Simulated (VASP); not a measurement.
A run of VASP 6.6.1 is set up as follows.

Contents of INCAR:

```
PREC = Accurate
ENCUT = 600
EDIFF = 1E-6
ISMEAR = 0
SIGMA = 0.2
LREAL = False
LASPH = True
NELM = 60
ALGO = Normal
ISIF = 3
LWAVE = False
LCHARG = False
GGA = PE
IBRION = 2
NSW = 36
EDIFFG = -0.08
```

Contents of KPOINTS:

```
regular mesh
0
Gamma
  5 5 5
```

File POSCAR:

```
Li3Ge4N
1.0
   -2.5187064200      2.5187064200      4.7788536100
    2.5187064200     -2.5187064200      4.7788536100
    2.5187064200      2.5187064200     -4.7788536100
Li Ge N
3 4 1
Direct
    0.7407571300      0.7407571300      0.0000000000
    0.2592428700      0.2592428700      0.0000000000
    0.0000000000      0.0000000000      0.0000000000
    0.5541025100      0.0541025100      0.5000000000
    0.9458974900      0.4458974900      0.5000000000
    0.7500000000      0.2500000000      0.5000000000
    0.2500000000      0.7500000000      0.5000000000
    0.5000000000      0.5000000000      0.0000000000
```

Potentials or basis: VASP PAW PBE potentials, release 64 (Li_sv, Ge_d, N).

Run with:

```console
$ cat potpaw_PBE.64/Li_sv/POTCAR potpaw_PBE.64/Ge_d/POTCAR potpaw_PBE.64/N/POTCAR > POTCAR
$ mpirun -np 1 vasp_std > vasp.out
```

(1) Predict the space group after relaxing (to 0.1 Å).

(2) What does it give for the relaxed cell?

(3) Predict the band gap on the k mesh.

(4) Estimate the relaxed volume.

Answers

(1) I4/mmm (No. 139).

(2) a = 6.420 Å, b = 6.420 Å, c = 6.420 Å, α = 135.21°, β = 135.21°, γ = 65.21°.

(3) zero (bands 35 and 36 overlap by 0.92 eV).

(4) 16.18 Å³/atom.

Caveat: the cutoff is under 1.25 times the usual one of these potentials, so pressure, stress and relaxed cells hold a basis-set (Pulay) error.

The PBE cell relaxation behind this (8 atoms in its input) needed 43 min (wall time) on one MPI rank of Intel Xeon Platinum 8259CL (Skylake/Cascade Lake). The host was shared, so the time is rough.
